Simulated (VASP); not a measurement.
# HfO2 in VASP: further runs

HfO2 is run at these levels: PBE+D3(BJ); tasks: single point.

Everything below comes from runs of VASP 6.6.1. Logs are shortened: lines on timing, memory, paths and dates and some standing lists are left out, and cuts for length are marked.

### Step 1. The cell of the first run

The cell holds a slab with vacuum, 3 atoms: a = 3.329 Å, b = 3.329 Å, c = 32.000 Å, α = 90.00°, β = 90.00°, γ = 120.00°.

### Step 2. Single point, PBE+D3(BJ)

INCAR reads:

```
SYSTEM = HfO2
PREC = Accurate
ENCUT = 520
EDIFF = 1E-6
ISMEAR = 0
SIGMA = 0.02
LREAL = .FALSE.
LASPH = .TRUE.
NELM = 120
ALGO = Normal
ISIF = 2
LWAVE = .FALSE.
LCHARG = .TRUE.
LDIPOL = .TRUE.
IDIPOL = 3
DIPOL = 0.5 0.5 0.500
GGA = PE
IVDW = 12
LELF = .TRUE.
LVHAR = .TRUE.
LVACPOTAV = .TRUE.
NBANDS = 18
GGA_COMPAT = .FALSE.
NELMDL = -8
```

KPOINTS reads:

```
regular mesh
0
G
  9 9 1
  0 0 0
```

POSCAR reads:

```
HfO2
1.0
    3.3290000000      0.0000000000      0.0000000000
   -1.6645000000      2.8829985692      0.0000000000
    0.0000000000      0.0000000000     32.0000000000
Hf O
1 2
Direct
    0.0000000000      0.0000000000      0.5000000000
    0.3333333333      0.6666666667      0.5325312500
    0.6666666667      0.3333333333      0.4674687500
```

Potentials or basis: VASP PAW PBE potentials, release 64 (Hf_pv, O).

Started as:

```sh
> cat potpaw_PBE.64/Hf_pv/POTCAR potpaw_PBE.64/O/POTCAR > POTCAR
> mpirun -np 1 vasp_std > vasp.out
```

OUTCAR:

```text
SYSTEM = HfO2
   PREC = Accurate
   ENCUT = 520
   EDIFF = 1E-6
   ISMEAR = 0
   LREAL = .FALSE.
   LASPH = .TRUE.
   NELM = 120
   ISIF = 2
   GGA = PE
   IVDW = 12
   NELMDL = -8
 IVDW          = 12

 ion  position               nearest neighbor table
   1  0.000  0.000  0.500-   2 2.19   3 2.19   3 2.19   2 2.19   3 2.19   2 2.19
   2  0.333  0.667  0.533-   1 2.19   1 2.19   1 2.19
   3  0.667  0.333  0.467-   1 2.19   1 2.19   1 2.19

  LATTYP: Found a hexagonal cell.
 ALAT       =     3.3290000000
 C/A-ratio  =     9.6124962451

  Lattice vectors:

 A1 = (   3.3290000000,   0.0000000000,   0.0000000000)
 A2 = (  -1.6645000000,   2.8829985692,   0.0000000000)
 A3 = (   0.0000000000,   0.0000000000,  32.0000000000)

Analysis of symmetry for initial positions (statically):
=====================================================================
 Subroutine PRICEL returns:
 Original cell was already a primitive cell.

 Routine SETGRP: Setting up the symmetry group for a
 hexagonal supercell.

 Subroutine GETGRP returns: Found 12 space group operations
 (whereof 12 operations were pure point group operations)
 out of a pool of 24 trial point group operations.

The static configuration has the point symmetry D_3d.

Analysis of symmetry for dynamics (positions and initial velocities):
=====================================================================
 Subroutine PRICEL returns:
 Original cell was already a primitive cell.

 Routine SETGRP: Setting up the symmetry group for a
 hexagonal supercell.

 Subroutine GETGRP returns: Found 12 space group operations
 (whereof 12 operations were pure point group operations)
 out of a pool of 24 trial point group operations.

The dynamic configuration has the point symmetry D_3d.

 Subroutine INISYM returns: Found 12 space group operations
 (whereof 12 operations are pure point group operations),
 and found     1 'primitive' translations

----------------------------------------------------------------------------------------

                                     Primitive cell

  volume of cell :     307.1201

  direct lattice vectors                    reciprocal lattice vectors
     3.329000000  0.000000000  0.000000000     0.300390508  0.173430540  0.000000000
    -1.664500000  2.882998569  0.000000000     0.000000000  0.346861081  0.000000000
     0.000000000  0.000000000 32.000000000     0.000000000  0.000000000  0.031250000

  length of vectors
     3.329000000  3.329000000 32.000000000     0.346861081  0.346861081  0.031250000

  position of ions in fractional coordinates (direct lattice)
     0.000000000  0.000000000  0.500000000
     0.333333333  0.666666667  0.532531250
     0.666666667  0.333333333  0.467468750

  ion indices of the primitive-cell ions
   primitive index   ion index
                 1           1
                 2           2
                 3           3

----------------------------------------------------------------------------------------

 KPOINTS: regular mesh

Automatic generation of k-mesh.
 Grid dimensions read from file:
 generate k-points for:    9    9    1

 Generating k-lattice:

  Cartesian coordinates                     Fractional coordinates (reciprocal lattice)
     0.033376723  0.019270060  0.000000000     0.111111111  0.000000000  0.000000000
     0.000000000  0.038540120  0.000000000     0.000000000  0.111111111  0.000000000
     0.000000000  0.000000000  0.031250000     0.000000000  0.000000000  1.000000000

  Length of vectors
     0.038540120  0.038540120  0.031250000

  Shift w.r.t. Gamma in fractional coordinates (k-lattice)
     0.000000000  0.000000000  0.000000000

 Subroutine IBZKPT returns following result:
 ===========================================

 Found     12 irreducible k-points:

 Following reciprocal coordinates:
            Coordinates               Weight
  0.000000  0.000000  0.000000      1.000000
  0.111111 -0.000000  0.000000      6.000000
  0.222222  0.000000  0.000000      6.000000
  0.333333 -0.000000  0.000000      6.000000
  0.444444  0.000000  0.000000      6.000000
  0.111111  0.111111  0.000000      6.000000
  0.222222  0.111111  0.000000     12.000000
  0.333333  0.111111  0.000000     12.000000
  0.444444  0.111111  0.000000      6.000000
  0.222222  0.222222  0.000000      6.000000
  0.333333  0.222222  0.000000     12.000000
  0.333333  0.333333  0.000000      2.000000
   k-points           NKPTS =     12   k-points in BZ     NKDIM =     12   number of bands    NBANDS=     18
   number of dos      NEDOS =    301   number of ions     NIONS =      3
   total plane-waves  NPLWV = 188160
   dimension x,y,z NGX =    28 NGY =   28 NGZ =  240
   dimension x,y,z NGXF=    56 NGYF=   56 NGZF=  480
   ions per type =               1   2
   NGX,Y,Z   is equivalent  to a cutoff of  13.98, 13.98, 12.47 a.u.
   NGXF,Y,Z  is equivalent  to a cutoff of  27.97, 27.97, 24.94 a.u.
 SYSTEM =  HfO2
   PREC   = accura    normal or accurate (medium, high low for compatibility)
   ISTART =      0    job   : 0-new  1-cont  2-samecut
   ICHARG =      2    charge: 1-file 2-atom 10-const
   ISPIN  =      1    spin polarized calculation?
   LNONCOLLINEAR =      F non collinear calculations
   LSORBIT =      F    spin-orbit coupling
   LASPH  =      T    aspherical Exc in radial PAW
   ENCUT  =  520.0 eV  38.22 Ry    6.18 a.u.   6.19  6.19 59.50*2*pi/ulx,y,z
   NELM   =    120;   NELMIN=  2; NELMDL= -8     # of ELM steps
   EDIFF  = 0.1E-05   stopping-criterion for ELM
   LREAL  =      F    real-space projection
   EDIFFG = 0.1E-04   stopping-criterion for IOM
   NSW    =      0    number of steps for IOM
   IBRION =     -1    ionic relax: 0-MD 1-quasi-New 2-CG
   NFREE  =      0    steps in history (QN), initial steepest desc. (CG)
   ISIF   =      2    stress and relaxation
   ISYM   =      2    0-nonsym 1-usesym 2-fastsym
   POTIM  = 0.5000    time-step for ionic-motion
   TEBEG  =    0.0;   TEEND  =   0.0 temperature during run
   PSTRESS=    0.0 pullay stress
   NELECT =      22.0000    total number of electrons
   NUPDOWN=      -1.0000    fix difference up-down
   EMIN   =  10.00;   EMAX   =-10.00  energy-range for DOS
   EFERMI =   0.00;   METHOD = LEGACY
   ISMEAR =     0;   SIGMA  =   0.02  broadening in eV -4-tet -1-fermi 0-gaus
   EFERMI_NEDOS =   21; number of points for ismear=-14 and -15
   IALGO  =     38    algorithm
   IMIX   =      4    mixing-type and parameters
     AMIX     =   0.40;   BMIX     =  1.00
     AMIX_MAG =   1.60;   BMIX_MAG =  1.00
  volume/ion in A,a.u.               =     102.37       690.85
  Fermi-wavevector in a.u.,A,eV,Ry     =   0.679902  1.284828  6.289521  0.462267
  Thomas-Fermi vector in A             =   1.758236
   LORBIT       =      0    0 simple, 1 ext, 2 COOP (PROOUT), +10 PAW based schemes
   GGA     = PE    functional components
   LHFCALC =     F    Hartree Fock is set to
   AEXX    =    0.0000 exact exchange contribution
   IVDW    =    12    specifies the selected vdW correction
   LEPSILON=     F    determine dielectric tensor
   LRPA    =     F    only Hartree local field effects (RPA)
 non-spin polarized calculation
 Gauss-broadening in eV      SIGMA  =   0.02
  energy-cutoff  :      520.00
  volume of cell :      307.12
 maximum number of plane-waves:      8316
 NGX is ok and might be reduce to    28
   NGX = 13   NGY = 13   NGZ =119

 number of electron      22.0000001 magnetization

 dipolmoment           0.000000      0.000000     -0.000000 electrons x Angstroem

 Free energy of the ion-electron system (eV)
  ---------------------------------------------------
  ext. energy  EPLUGINS =         0.00000000
  ---------------------------------------------------
  free energy    TOTEN  =       -29.54403962 eV

  energy without entropy =      -29.54403962  energy(sigma->0) =      -29.54403962

 E-fermi :  -6.7255     XC(G=0):  -1.7402

 val. band max:       -6.8282525287   @ k =   0.2222   0.1111   0.0000
 cond. band min:      -2.4992477240   @ k =   0.4444   0.0000   0.0000
 fundamental gap:      4.3290048046
 Fermi energy:        -6.7254661529

 k-point     1 :       0.0000    0.0000    0.0000
  band No.  band energies     occupation
      1     -36.3494      2.00000
      2     -35.9705      2.00000
      3     -35.9705      2.00000
      4     -23.4556      2.00000
      5     -22.0352      2.00000
      6      -9.8525      2.00000
[... 10 lines left out ...]
     17       1.2178      0.00000
     18       1.5018      0.00000

 k-point     2 :       0.1111   -0.0000    0.0000
  band No.  band energies     occupation
      1     -36.3363      2.00000
      2     -36.0370      2.00000
      3     -35.9829      2.00000
      4     -23.3147      2.00000
      5     -22.1156      2.00000
      6      -9.8390      2.00000
[... 10 lines left out ...]
     17       1.4408      0.00000
     18       1.6163      0.00000

 k-point     3 :       0.2222    0.0000    0.0000
  band No.  band energies     occupation
      1     -36.3041      2.00000
      2     -36.1991      2.00000
      3     -36.0142      2.00000
      4     -22.9785      2.00000
      5     -22.2919      2.00000
      6      -9.8122      2.00000
[... 10 lines left out ...]
     17       2.0965      0.00000
     18       2.1770      0.00000

 k-point     4 :       0.3333   -0.0000    0.0000
  band No.  band energies     occupation
      1     -36.3834      2.00000
      2     -36.2593      2.00000
      3     -36.0494      2.00000
      4     -22.7752      2.00000
      5     -22.2994      2.00000
      6     -10.1679      2.00000
[... 10 lines left out ...]
     17       2.7844      0.00000
     18       3.0168      0.00000

 k-point     5 :       0.4444    0.0000    0.0000
  band No.  band energies     occupation
      1     -36.4946      2.00000
      2     -36.2348      2.00000
      3     -36.0723      2.00000
      4     -22.8400      2.00000
      5     -22.0976      2.00000
      6     -10.6070      2.00000
[... 10 lines left out ...]
     17       3.2633      0.00000
     18       3.9018      0.00000

 k-point     6 :       0.1111    0.1111    0.0000
  band No.  band energies     occupation
      1     -36.3131      2.00000
      2     -36.1459      2.00000
      3     -36.0107      2.00000
      4     -23.0707      2.00000
      5     -22.2492      2.00000
      6      -9.7635      2.00000
[... 10 lines left out ...]
     17       1.8840      0.00000
     18       1.9808      0.00000

 k-point     7 :       0.2222    0.1111    0.0000
  band No.  band energies     occupation
      1     -36.3065      2.00000
      2     -36.2729      2.00000
      3     -36.0580      2.00000
      4     -22.7431      2.00000
      5     -22.3976      2.00000
      6      -9.7891      2.00000
[... 10 lines left out ...]
     17       2.6510      0.00000
     18       2.6924      0.00000

 k-point     8 :       0.3333    0.1111    0.0000
  band No.  band energies     occupation
      1     -36.4363      2.00000
      2     -36.2424      2.00000
      3     -36.1006      2.00000
      4     -22.7287      2.00000
      5     -22.2432      2.00000
      6     -10.2700      2.00000
[... 10 lines left out ...]
     17       3.3618      0.00000
     18       3.6027      0.00000

 k-point     9 :       0.4444    0.1111    0.0000
  band No.  band energies     occupation
      1     -36.4873      2.00000
      2     -36.2288      2.00000
      3     -36.1179      2.00000
      4     -22.7816      2.00000
      5     -22.1203      2.00000
      6     -10.4956      2.00000
[... 10 lines left out ...]
     17       4.2314      0.00000
     18       4.2997      0.00000

 k-point    10 :       0.2222    0.2222    0.0000
  band No.  band energies     occupation
      1     -36.3838      2.00000
      2     -36.2496      2.00000
      3     -36.1386      2.00000
      4     -22.5253      2.00000
      5     -22.4605      2.00000
      6      -9.8396      2.00000
[... 10 lines left out ...]
     17       3.4098      0.00000
     18       3.4408      0.00000

 k-point    11 :       0.3333    0.2222    0.0000
  band No.  band energies     occupation
      1     -36.4208      2.00000
      2     -36.2304      2.00000
      3     -36.2076      2.00000
      4     -22.5935      2.00000
      5     -22.2873      2.00000
      6      -9.9995      2.00000
[... 10 lines left out ...]
     17       4.2913      0.00000
     18       4.6970      0.00000

 k-point    12 :       0.3333    0.3333    0.0000
  band No.  band energies     occupation
      1     -36.3354      2.00000
      2     -36.3354      2.00000
      3     -36.2204      2.00000
      4     -22.4225      2.00000
      5     -22.4225      2.00000
      6      -9.4852      2.00000
[... 10 lines left out ...]
     17       5.0381      0.00000
     18       5.8211      0.00000

------------------------ aborting loop because EDIFF is reached ----------------------------------------

 vacuum level on the upper side and lower side of the slab       (xc-potential included)        -0.128        -0.128

 Edisp (eV)   -0.30055

 E8    (eV) :    -0.1359

  FORCE on cell =-STRESS in cart. coord.  units (eV):
  Direction    XX          YY          ZZ          XY          YZ          ZX
  --------------------------------------------------------------------------------------
  -------------------------------------------------------------------------------------
  Total      -5.69527    -5.69527    -3.72846    -0.00000     0.00000     0.00000
  in kB     -29.71099   -29.71099   -19.45056    -0.00000     0.00000     0.00000
  external pressure =      -26.29 kB  Pullay stress =        0.00 kB

 VOLUME and BASIS-vectors are now :
 -----------------------------------------------------------------------------
  energy-cutoff  :      520.00
  volume of cell :      307.12
      direct lattice vectors                 reciprocal lattice vectors
     3.329000000  0.000000000  0.000000000     0.300390508  0.173430540  0.000000000
    -1.664500000  2.882998569  0.000000000     0.000000000  0.346861081  0.000000000
     0.000000000  0.000000000 32.000000000     0.000000000  0.000000000  0.031250000

 POSITION                                       TOTAL-FORCE (eV/Angst)
 -----------------------------------------------------------------------------------
      0.00000      0.00000     16.00000         0.000000      0.000000      0.000000
     -0.00000      1.92200     17.04100         0.000000      0.000000     -1.769402
      1.66450      0.96100     14.95900        -0.000000      0.000000      1.769402
 -----------------------------------------------------------------------------------
    total drift:                                0.000000      0.000000      0.000000

  FREE ENERGIE OF THE ION-ELECTRON SYSTEM (eV)
  ---------------------------------------------------
  free  energy   TOTEN  =       -29.8445913875 eV

  energy  without entropy=      -29.8445913875  energy(sigma->0) =      -29.84459139

 vacuum level on the upper side and lower side of the slab         1.248         1.248
```

It took 2.4 min on 1 thread of Intel Xeon (Emerald Rapids), shared host; peak memory 0.48 GiB.

Results:

```
Free energy                            : -29.8446 eV
Largest force                          : 1.769 eV/Å
Band gap on the k mesh                 : 4.33 eV (least direct gap 4.53 eV)
Dispersion energy per atom             : -0.100 eV
Ionisation potential of the upper face : 8.08 eV
```

Forces on the atoms (eV/Å):
```
Hf   0.000  0.000  0.000
O    0.000  0.000 -1.769
O    0.000  0.000  1.769
```

Levels at points of the mesh, in eV from the valence-band top:
```tsv
k point	band 8	band 9	band 10	band 11	band 12	band 13	band 14	band 15
(0.00, 0.00, 0.00)	-2.93	-0.43	-0.24	-0.24	4.73	4.73	5.07	6.86
```

Caveat: spin-orbit coupling is left out, which moves the levels of the heavy elements.

### Step 3. Single point, PBE+D3(BJ)

This run uses another cell than the first one.

INCAR reads:

```
SYSTEM = HfO2
PREC = Accurate ; ENCUT = 520
EDIFF = 1E-6 ; ISMEAR = 0
SIGMA = 0.02 ; LREAL = .False.
LASPH = .True. ; NELM = 120
ALGO = Normal ; ISIF = 2
LWAVE = .False. ; LCHARG = .True.
LDIPOL = .True. ; IDIPOL = 3
DIPOL = 0.5 0.5 0.500 ; GGA = PE
IVDW = 12 ; LELF = .True.
LVHAR = .True. ; LVACPOTAV = .True.
NBANDS = 18 ; GGA_COMPAT = .False.
NELMDL = -8
```

KPOINTS reads:

```
Automatic mesh
0
Gamma
  9 9 1
  0 0 0
```

POSCAR reads:

```
HfO2
1.0
    3.4160000000      0.0000000000      0.0000000000
   -1.7080000000      2.9583427793      0.0000000000
    0.0000000000      0.0000000000     32.0000000000
Hf O
1 2
Direct
    0.0000000000      0.0000000000      0.5000000000
    0.3333333333      0.6666666667      0.5325312500
    0.6666666667      0.3333333333      0.4674687500
```

Potentials or basis: VASP PAW PBE potentials, release 64 (Hf_pv, O).

Started as:

```sh
> cat potpaw_PBE.64/Hf_pv/POTCAR potpaw_PBE.64/O/POTCAR > POTCAR
> mpirun -np 1 vasp_std > vasp.out
```

Wall time 3.4 min (1 thread of Intel Xeon 8481C, shared host); peak memory 0.47 GiB.

It converged, with:

| Quantity | Value |
| --- | --- |
| Free energy | -29.4757 eV |
| Largest force | 2.105 eV/Å |
| Band gap on the k mesh | 4.12 eV (least direct gap 4.29 eV) |
| Dispersion energy per atom | -0.095 eV |
| Ionisation potential of the upper face | 7.95 eV |

Forces in eV/Å, atoms in the order of the input:
```
Hf   0.000  0.000  0.000
O    0.000  0.000 -2.105
O    0.000  0.000  2.105
```

Levels at points of the mesh, in eV from the valence-band top:
| k point | band 7 | band 8 | band 9 | band 10 | band 11 | band 12 | band 13 | band 14 | band 15 | band 16 |
| --- | --- | --- | --- | --- | --- | --- | --- | --- | --- | --- |
| (0.00, 0.00, 0.00) | -2.91 | -2.74 | -0.37 | -0.28 | -0.28 | 4.42 | 4.42 | 4.58 | 6.56 | 7.24 |

Caveat: spin-orbit coupling is left out, which moves the levels of the heavy elements.

[end of part 1 of 2]
